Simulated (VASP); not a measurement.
# AlNi (Cmmm) in VASP: notebook, part 2 of 2

VASP 6.6.1. Earlier steps stand in the parts before.

### 3 Single point, PBEsol, collinear spin, ferromagnetic start (11.03 Å³/atom)

This run uses another cell than the first one, of 11.03 Å³/atom.

Contents of INCAR:

```
SYSTEM = AlNi
  PREC = Accurate
  ENCUT = 520
  EDIFF = 1E-6
  ISMEAR = -1
  SIGMA = 0.05
  LREAL = .FALSE.
  LASPH = .TRUE.
  NELM = 150
  ALGO = Fast
  ISIF = 2
  LWAVE = .FALSE.
  LCHARG = .FALSE.
  ISPIN = 2
  MAGMOM = 1 0
  LORBIT = 11
  LMAXMIX = 4
  GGA = PS
  NBANDS = 18
```

Contents of KPOINTS:

```
regular mesh
0
G
  10 10 9
  0 0 0
```

Contents of POSCAR:

```
AlNi
1.0
    1.8991177115     -1.9133179386      0.0000000000
    1.8991177115      1.9133179386      0.0000000000
    0.0000000000      0.0000000000      3.0361586134
Ni Al
1 1
Direct
    0.5000000000      0.5000000000      0.5000000000
    0.0000000000      0.0000000000      0.0000000000
```

Potentials or basis: VASP PAW PBE potentials, release 64 (Ni, Al).

Command:

```sh
> cat potpaw_PBE.64/Ni/POTCAR potpaw_PBE.64/Al/POTCAR > POTCAR
> mpirun -np 1 vasp_std > vasp.out
```

OUTCAR:

```text
SYSTEM = AlNi
   PREC = Accurate
   ENCUT = 520
   EDIFF = 1E-6
   ISMEAR = -1
   LREAL = .FALSE.
   LASPH = .TRUE.
   NELM = 150
   ISIF = 2
   ISPIN = 2
   LORBIT = 11
   GGA = PS

 ion  position               nearest neighbor table
   1  0.500  0.500  0.500-   2 2.43   2 2.43   2 2.43   2 2.43   2 2.44   2 2.44   2 2.44   2 2.44

   2  0.000  0.000  0.000-   1 2.43   1 2.43   1 2.43   1 2.43   1 2.44   1 2.44   1 2.44   1 2.44

  LATTYP: Found a base centered orthorhombic cell.
 ALAT       =     3.7982354230
 B/A-ratio  =     1.0074772759
 C/A-ratio  =     0.7993603016

  Lattice vectors:

 A1 = (   1.8991177115,  -1.9133179386,   0.0000000000)
 A2 = (   1.8991177115,   1.9133179386,   0.0000000000)
 A3 = (   0.0000000000,   0.0000000000,   3.0361586134)

Analysis of symmetry for initial positions (statically):
=====================================================================
 Subroutine PRICEL returns:
 Original cell was already a primitive cell.

 Routine SETGRP: Setting up the symmetry group for a
 base centered orthorhombic supercell.

 Subroutine GETGRP returns: Found  8 space group operations
 (whereof  8 operations were pure point group operations)
 out of a pool of  8 trial point group operations.

The static configuration has the point symmetry D_2h.

Analysis of symmetry for dynamics (positions and initial velocities):
=====================================================================
 Subroutine PRICEL returns:
 Original cell was already a primitive cell.

 Routine SETGRP: Setting up the symmetry group for a
 base centered orthorhombic supercell.

 Subroutine GETGRP returns: Found  8 space group operations
 (whereof  8 operations were pure point group operations)
 out of a pool of  8 trial point group operations.

The dynamic configuration has the point symmetry D_2h.

Analysis of structural, dynamic, and magnetic symmetry:
=====================================================================
[... 154 lines left out ...]
  ext. energy  EPLUGINS =         0.00000000
  ---------------------------------------------------
  free energy    TOTEN  =       -11.48919299 eV

  energy without entropy =      -11.48196090  energy(sigma->0) =      -11.48557694

 E-fermi :  10.9986     XC(G=0): -12.5625

 val. band max:       10.9943867268   @ k =   0.4000   0.2000   0.1111
 cond. band min:      11.0070288904   @ k =  -0.4000   0.2000   0.1111
 fundamental gap:      0.0126421636
 Fermi energy:        10.9986035783

 spin component 1

 k-point     1 :       0.0000    0.0000    0.0000
  band No.  band energies     occupation
      1      -0.7488      1.00000
      2       7.2461      1.00000
      3       7.4049      1.00000
      4       9.1984      1.00000
      5       9.2194      1.00000
      6       9.5373      1.00000
[... 493 lines left out ...]
     17      35.0139      0.00000
     18      36.2803      0.00000

 [... further k-points ...]

 spin component 2

 k-point     1 :       0.0000    0.0000    0.0000
  band No.  band energies     occupation
      1      -0.7488      1.00000
      2       7.2457      1.00000
      3       7.4042      1.00000
      4       9.1979      1.00000
      5       9.2188      1.00000
      6       9.5368      1.00000
[... 493 lines left out ...]
     17      35.0138      0.00000
     18      36.2801      0.00000

 [... further k-points ...]

------------------------ aborting loop because EDIFF is reached ----------------------------------------

  FORCE on cell =-STRESS in cart. coord.  units (eV):
  Direction    XX          YY          ZZ          XY          YZ          ZX
  --------------------------------------------------------------------------------------
  -------------------------------------------------------------------------------------
  Total        2.3150888      2.0448417      0.9983803      0.0000000      0.0000000      0.0000000
  in kB      168.1065979    148.4830205     72.4958403      0.0000000      0.0000000      0.0000000
  external PRESSURE =     129.6951529 kB  Pullay stress =       0.0000000 kB

 VOLUME and BASIS-vectors are now :
 -----------------------------------------------------------------------------
  energy-cutoff  :      520.00
  volume of cell :       22.06
      direct lattice vectors                 reciprocal lattice vectors
     1.899117711 -1.913317939  0.000000000     0.263280152 -0.261326144  0.000000000
     1.899117711  1.913317939  0.000000000     0.263280152  0.261326144  0.000000000
     0.000000000  0.000000000  3.036158613     0.000000000  0.000000000  0.329363557

 POSITION                                       TOTAL-FORCE (eV/Angst)
 -----------------------------------------------------------------------------------
      1.89912      0.00000      1.51808        -0.000000      0.000000      0.000000
      0.00000      0.00000      0.00000         0.000000      0.000000      0.000000
 -----------------------------------------------------------------------------------
    total drift:                                0.000000      0.000000      0.000000

  FREE ENERGIE OF THE ION-ELECTRON SYSTEM (eV)
  ---------------------------------------------------
  free  energy   TOTEN  =       -11.4891929897 eV

  energy  without entropy=      -11.4819608997  energy(sigma->0) =      -11.48557694

 total charge

# of ion       s       p       d       tot
------------------------------------------
    1        0.517   0.594   8.514   9.625
    2        0.394   0.453   0.000   0.847
--------------------------------------------------
tot          0.912   1.047   8.514  10.473

 magnetization (x)

# of ion       s       p       d       tot
------------------------------------------
    1       -0.000   0.000  -0.000  -0.000
    2        0.000  -0.000   0.000  -0.000
--------------------------------------------------
tot         -0.000  -0.000  -0.000  -0.000
```

OSZICAR:

```text
N       E                     dE             d eps       ncg     rms          rms(c)
DAV:   1     0.457754633922E+02    0.45775E+02   -0.52964E+03 11572   0.811E+02
DAV:   2    -0.105514268572E+02   -0.56327E+02   -0.49418E+02 12334   0.166E+02
DAV:   3    -0.131853530287E+02   -0.26339E+01   -0.25891E+01 13276   0.370E+01
DAV:   4    -0.132178014495E+02   -0.32448E-01   -0.32425E-01 13026   0.365E+00
DAV:   5    -0.132184946796E+02   -0.69323E-03   -0.69318E-03 13188   0.579E-01    0.141E+01
RMM:   6    -0.152937168453E+02   -0.20752E+01   -0.10849E+01 14337   0.330E+01    0.176E+01
RMM:   7    -0.115082580914E+02    0.37855E+01   -0.26163E+00 13529   0.155E+01    0.149E+00
RMM:   8    -0.115008268206E+02    0.74313E-02   -0.74162E-02 12986   0.243E+00    0.823E-01
RMM:   9    -0.114914316976E+02    0.93951E-02   -0.15469E-02 13767   0.781E-01    0.656E-01
RMM:  10    -0.114892448334E+02    0.21869E-02   -0.25678E-03 15531   0.468E-01    0.181E-01
RMM:  11    -0.114891970688E+02    0.47765E-04   -0.46440E-04 15519   0.150E-01    0.119E-01
RMM:  12    -0.114891974292E+02   -0.36038E-06   -0.12038E-04 17146   0.680E-02    0.693E-02
RMM:  13    -0.114891944303E+02    0.29988E-05   -0.29071E-05 15674   0.368E-02    0.226E-02
RMM:  14    -0.114891928466E+02    0.15838E-05   -0.96518E-06 15350   0.231E-02    0.650E-03
RMM:  15    -0.114891929897E+02   -0.14309E-06   -0.24330E-06 12052   0.857E-03
   1 F= -.11489193E+02 E0= -.11485577E+02  d E =-.723209E-02  mag=    -0.0002
```

stdout:

```text
POSCAR found type information on POSCAR NiAl
 POSCAR found :  2 types and       2 ions
 scaLAPACK will be used
 -----------------------------------------------------------------------------
|                                                                             |
|                                                                             |
|     You enforced a specific xc type in the INCAR file but a different       |
|     I HOPE YOU KNOW WHAT YOU ARE DOING!                                     |
|                                                                             |
 -----------------------------------------------------------------------------

 LDA part: xc-table for (Slater+PW92), standard interpolation
 POSCAR, INCAR and KPOINTS ok, starting setup
 FFT: planning ... GRIDC
 FFT: planning ... GRID_SOFT
 FFT: planning ... GRID
 WAVECAR not read
 entering main loop
WARNING in EDDRMM: call to ZHEGV failed, returncode =   6  3     17
WARNING in EDDRMM: call to ZHEGV failed, returncode =   8  4     18
WARNING in EDDRMM: call to ZHEGV failed, returncode =   6  3     16
WARNING in EDDRMM: call to ZHEGV failed, returncode =   8  4     16
WARNING in EDDRMM: call to ZHEGV failed, returncode =   6  3     17
WARNING in EDDRMM: call to ZHEGV failed, returncode =   8  4     16
```

Wall time 89 s (1 thread of Oxide Virtual Turin-like, shared host); peak memory 0.17 GiB.

What came out:

- Free energy: -11.4892 eV
- Pressure: 13.0 GPa
- Net moment: 0.00 μB per cell
- Valence electrons inside the program's atomic spheres: Ni 9.62; Al 0.85

Caveat: the stress differs along the axes, from 7 to 17 GPa; the moments typed at the start vanished in this run; the PAW data sets were made with another functional, which shifts forces and pressure a little.

### 4 Single point, PBEsol, collinear spin, ferromagnetic start (11.50 Å³/atom)

This run uses another cell than the first one, of 11.50 Å³/atom.

Contents of INCAR:

```
PREC     = Accurate       # precision mode
ENCUT    = 520            # plane-wave cutoff, eV
EDIFF    = 1E-6           # SCF threshold, eV
ISMEAR   = -1             # smearing method
SIGMA    = 0.05           # smearing width, eV
LREAL    = F              # projectors in reciprocal space
LASPH    = T              # aspherical terms in the spheres
NELM     = 150            # most SCF steps
ALGO     = Normal         # electronic algorithm
ISIF     = 2              # what is computed and relaxed
LWAVE    = F              # write WAVECAR
LCHARG   = F              # write CHGCAR
ISPIN    = 2              # spin polarisation
MAGMOM   = 1 0            # initial moments
LORBIT   = 11             # projections on sites
LMAXMIX  = 4              # l up to which the mixer works
GGA      = PS             # functional
NBANDS   = 18             # bands
```

Contents of KPOINTS:

```
regular mesh
0
Gamma
  10 10 9
```

Contents of POSCAR:

```
AlNi
1.0
    1.9256822388     -1.9400810963      0.0000000000
    1.9256822388      1.9400810963      0.0000000000
    0.0000000000      0.0000000000      3.0786278706
Ni Al
1 1
Direct
    0.5000000000      0.5000000000      0.5000000000
    0.0000000000      0.0000000000      0.0000000000
```

Command:

```sh
> cat potpaw_PBE.64/Ni/POTCAR potpaw_PBE.64/Al/POTCAR > POTCAR
> mpirun -np 1 vasp_std > vasp.out
```

It took 72 s on 1 thread of Oxide Virtual Turin-like, shared host; peak memory 0.18 GiB.

The run converged. Its results:

| Quantity | Value |
| --- | --- |
| Free energy | -11.5389 eV |
| Pressure | 4.3 GPa |
| Net moment | 0.00 μB per cell |
| Valence electrons inside the program's atomic spheres | Ni 9.54; Al 0.82 |

Stress tensor (GPa, compression positive):
```
 7.77  0.00  0.00
 0.00  6.00  0.00
 0.00  0.00 -0.80
```

Levels at points of the mesh, in eV from the Fermi level:
Spin up:
| k point | band 5 | band 6 | band 7 | band 8 | band 9 | band 10 |
| --- | --- | --- | --- | --- | --- | --- |
| (0.00, 0.00, 0.00) | -1.68 | -1.38 | 2.99 | 7.16 | 7.20 | 7.27 |
| (0.50, 0.00, 0.00) | -2.12 | -1.56 | -0.35 | 7.85 | 7.97 | 9.57 |
| (0.50, 0.50, 0.00) | -2.47 | -2.35 | -0.86 | 2.27 | 3.43 | 11.00 |
Spin down:
```tsv
k point	band 5	band 6	band 7	band 8	band 9	band 10
(0.00, 0.00, 0.00)	-1.68	-1.38	2.99	7.16	7.20	7.27
(0.50, 0.00, 0.00)	-2.12	-1.56	-0.35	7.85	7.97	9.57
(0.50, 0.50, 0.00)	-2.47	-2.35	-0.86	2.27	3.43	11.00
```

Caveat: the stress differs along the axes, from -1 to 8 GPa; the moments typed at the start vanished in this run; the PAW data sets were made with another functional, which shifts forces and pressure a little.

### 5 Single point, PBEsol, collinear spin, ferromagnetic start (11.97 Å³/atom)

This run uses another cell than the first one, of 11.97 Å³/atom.

Contents of INCAR:

```
SYSTEM = AlNi
PREC = Accurate
ENCUT = 520
EDIFF = 1E-6
ISMEAR = -1
SIGMA = 0.05
LREAL = .FALSE.
LASPH = .TRUE.
NELM = 150
ALGO = Fast
ISIF = 2
LWAVE = .FALSE.
LCHARG = .FALSE.
ISPIN = 2
MAGMOM = 1 0
LORBIT = 11
LMAXMIX = 4
GGA = PS
NBANDS = 18
```

Contents of KPOINTS:

```
Automatic mesh
0
G
  10 10 9
  0 0 0
```

Contents of POSCAR:

```
AlNi
1.0
    1.9515334073     -1.9661255611      0.0000000000
    1.9515334073      1.9661255611      0.0000000000
    0.0000000000      0.0000000000      3.1199566663
Ni Al
1 1
Direct
    0.5000000000      0.5000000000      0.5000000000
    0.0000000000      0.0000000000      0.0000000000
```

Command:

```sh
> cat potpaw_PBE.64/Ni/POTCAR potpaw_PBE.64/Al/POTCAR > POTCAR
> mpirun -np 1 vasp_std > vasp.out
```

Wall time 93 s (1 thread of Oxide Virtual Turin-like, shared host); peak memory 0.19 GiB.

The run converged. Its results:

| Quantity | Value |
| --- | --- |
| Free energy | -11.5429 eV |
| Pressure | -2.5 GPa |
| Net moment | 0.00 μB per cell |
| Valence electrons inside the program's atomic spheres | Ni 9.47; Al 0.80 |

Stress tensor (GPa, compression positive):
```
 0.63  0.00  0.00
 0.00 -0.94  0.00
 0.00  0.00 -7.07
```

Levels at points of the mesh, in eV from the Fermi level:
Spin up:
| k point | band 3 | band 4 | band 5 | band 6 | band 7 | band 8 | band 9 | band 10 | band 11 | band 12 |
| --- | --- | --- | --- | --- | --- | --- | --- | --- | --- | --- |
| (0.00, 0.00, 0.00) | -3.18 | -1.61 | -1.59 | -1.30 | 2.90 | 6.94 | 6.99 | 7.12 | 8.61 | 14.29 |
| (0.50, 0.00, 0.00) | -2.71 | -2.68 | -2.00 | -1.48 | -0.34 | 7.72 | 7.92 | 9.23 | 11.52 | 12.52 |
| (0.50, 0.50, 0.00) | -2.37 | -2.37 | -2.37 | -2.25 | -0.81 | 2.18 | 3.21 | 10.62 | 13.37 | 13.50 |
Spin down:
| k point | band 3 | band 4 | band 5 | band 6 | band 7 | band 8 | band 9 | band 10 | band 11 | band 12 |
| --- | --- | --- | --- | --- | --- | --- | --- | --- | --- | --- |
| (0.00, 0.00, 0.00) | -3.18 | -1.61 | -1.59 | -1.30 | 2.90 | 6.94 | 6.99 | 7.12 | 8.61 | 14.29 |
| (0.50, 0.00, 0.00) | -2.71 | -2.68 | -2.00 | -1.48 | -0.34 | 7.72 | 7.92 | 9.23 | 11.52 | 12.52 |
| (0.50, 0.50, 0.00) | -2.37 | -2.37 | -2.37 | -2.25 | -0.81 | 2.18 | 3.21 | 10.62 | 13.37 | 13.50 |

Caveat: the stress differs along the axes, from -7 to 1 GPa; the moments typed at the start vanished in this run; the PAW data sets were made with another functional, which shifts forces and pressure a little.

### 6 Single point, PBEsol, collinear spin, ferromagnetic start (12.21 Å³/atom)

This run uses another cell than the first one, of 12.21 Å³/atom.

Contents of INCAR:

```
  ALGO = Normal
  EDIFF = 1E-6
  ENCUT = 520
  GGA = PS
  ISIF = 2
  ISMEAR = -1
  ISPIN = 2
  LASPH = True
  LCHARG = False
  LMAXMIX = 4
  LORBIT = 11
  LREAL = False
  LWAVE = False
  MAGMOM = 1 0
  NBANDS = 18
  NELM = 150
  PREC = Accurate
  SIGMA = 0.05
```

Contents of KPOINTS:

```
k-points
0
Gamma
  10 10 9
```

Contents of POSCAR:

```
AlNi
1.0
    1.9642060572     -1.9788929679      0.0000000000
    1.9642060572      1.9788929679      0.0000000000
    0.0000000000      0.0000000000      3.1402166928
Ni Al
1 1
Direct
    0.5000000000      0.5000000000      0.5000000000
    0.0000000000      0.0000000000      0.0000000000
```

Potentials or basis: VASP PAW PBE potentials, release 64 (Ni, Al).

Command:

```sh
> cat potpaw_PBE.64/Ni/POTCAR potpaw_PBE.64/Al/POTCAR > POTCAR
> mpirun -np 1 vasp_std > vasp.out
```

It took 77 s on 1 thread of Oxide Virtual Turin-like, shared host; peak memory 0.19 GiB.

It converged, with:

* Free energy: -11.5307 eV
* Pressure: -5.2 GPa
* Net moment: 0.00 μB per cell
* Valence electrons inside the program's atomic spheres: Ni 9.44; Al 0.79

Stress tensor (GPa, compression positive):
```
-2.31  0.00  0.00
 0.00 -3.80  0.00
 0.00  0.00 -9.62
```

Levels at points of the mesh, in eV from the Fermi level:
Spin up:
```
           k point  band 5  band 6  band 7  band 8  band 9  band 10
(0.00, 0.00, 0.00)   -1.55   -1.27    2.86    6.84    6.89     7.04
(0.50, 0.00, 0.00)   -1.95   -1.44   -0.34    7.66    7.89     9.07
(0.50, 0.50, 0.00)   -2.30   -2.21   -0.79    2.14    3.10    10.45
```
Spin down:
```tsv
k point	band 5	band 6	band 7	band 8	band 9	band 10
(0.00, 0.00, 0.00)	-1.55	-1.27	2.86	6.84	6.89	7.04
(0.50, 0.00, 0.00)	-1.95	-1.44	-0.33	7.66	7.89	9.07
(0.50, 0.50, 0.00)	-2.30	-2.21	-0.79	2.14	3.10	10.45
```

Caveat: the stress differs along the axes, from -10 to -2 GPa; the moments typed at the start vanished in this run; the PAW data sets were made with another functional, which shifts forces and pressure a little.

### 7 The runs side by side

```csv
potentials or basis,fixed moment (μB),cell,k mesh,cutoff (eV),gap on the mesh (eV),pressure (GPa),moment (μB)
"VASP PAW PBE potentials, release 64 (Ni_sv_GW, Al)",1.0,"a = 2.752, b = 2.752, c = 3.099 Å, angles 90.0, 90.0, 90.4°, 2 atoms",8 × 8 × 7,690,-,3.6,1.00
"VASP PAW PBE potentials, release 64 (Ni, Al)",-,"a = 2.696, b = 2.696, c = 3.036 Å, angles 90.0, 90.0, 90.4°, 2 atoms",10 × 10 × 9,520,none,13.0,0.00
"VASP PAW PBE potentials, release 64 (Ni, Al)",-,"a = 2.734, b = 2.734, c = 3.079 Å, angles 90.0, 90.0, 90.4°, 2 atoms",10 × 10 × 9,520,none,4.3,0.00
"VASP PAW PBE potentials, release 64 (Ni, Al)",-,"a = 2.770, b = 2.770, c = 3.120 Å, angles 90.0, 90.0, 90.4°, 2 atoms",10 × 10 × 9,520,none,-2.5,0.00
"VASP PAW PBE potentials, release 64 (Ni, Al)",-,"a = 2.788, b = 2.788, c = 3.140 Å, angles 90.0, 90.0, 90.4°, 2 atoms",10 × 10 × 9,520,none,-5.2,0.00
```

Alike in all rows: task single point; level PBEsol; spin collinear, ferromagnetic start; smearing fermi-dirac 0.05 eV.

Caveats: the PAW data sets were made with another functional, which shifts forces and pressure a little; the moments typed at the start vanished in this run (at least some runs); the stress differs along the axes, from -1 to 7 GPa (at least some runs); the total moment is fixed, so each spin has its own Fermi level and the state may be an excited one (at least some runs); the stress differs along the axes, from 7 to 17 GPa (at least some runs); the stress differs along the axes, from -1 to 8 GPa (at least some runs); the stress differs along the axes, from -7 to 1 GPa (at least some runs).

Total energies depend on the potentials used, so only differences within one code and one set of settings carry meaning.

The gap in the log of VASP goes by the Fermi energy; the results here count the filled bands.